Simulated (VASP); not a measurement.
Set up this calculation in VASP 6.6.1, as the native input.

- Task: relaxation of shape and atoms at fixed volume
- Functional: PBEsol
- Potentials or basis: VASP PAW PBE potentials, release 64 (Ra_sv, Si)
- Cutoff: 500 eV
- k mesh: 4 × 4 × 4
- Occupations: gaussian, width 0.05 eV
- Spin: no spin polarisation
- Dipole correction: no
- Further INCAR settings: ALGO = Normal; EDIFF = 1e-07; IBRION = 2; EDIFFG = -0.04; NSW = 60; ISIF = 4

The structure of RaSi2 lies in POSCAR:

```
RaSi2
1.0
    4.2632427050      0.0000000000      0.0000000000
   -2.1316213525      3.6920764851      0.0000000000
    0.0000000000      0.0000000000      5.2415803861
Ra Si
1 2
Direct
    0.0000000000      0.0000000000      0.0000000000
    0.3333333333      0.6666666667      0.5000000000
    0.6666666667      0.3333333333      0.5000000000
```

One way to write it, as run:

INCAR

```
PREC = Accurate
ENCUT = 500
EDIFF = 1E-7
ISMEAR = 0
SIGMA = 0.05
LREAL = False
LASPH = True
NELM = 120
ALGO = Normal
ISIF = 4
LWAVE = False
LCHARG = False
GGA = PS
IBRION = 2
NSW = 60
EDIFFG = -0.04
GGA_COMPAT = False
NELMIN = 4
```

KPOINTS

```
regular mesh
0
Gamma
  4 4 4
```

Potentials or basis: VASP PAW PBE potentials, release 64 (Ra_sv, Si).

The run is started by

```bash
$ cat potpaw_PBE.64/Ra_sv/POTCAR potpaw_PBE.64/Si/POTCAR > POTCAR
$ mpirun -np 1 vasp_std > vasp.out
```

Results of the run:

| Quantity | Value |
| --- | --- |
| Pressure after relaxing | -2.9 GPa |
| Band gap on the k mesh | zero (bands 9 and 10 overlap by 0.82 eV) |

Caveat: the k points lie up to 0.43 Å⁻¹ apart in the final cell, too coarse for converged energies and pressures of a metal; the PAW data sets were made with another functional, which shifts forces and pressure a little; spin-orbit coupling is left out, which moves the levels of the heavy elements.

Run time: 10 s on 1 thread of Intel(R) Xeon(R) Platinum 8559C (Emerald Rapids), on a shared host, peak memory 0.2 GiB.
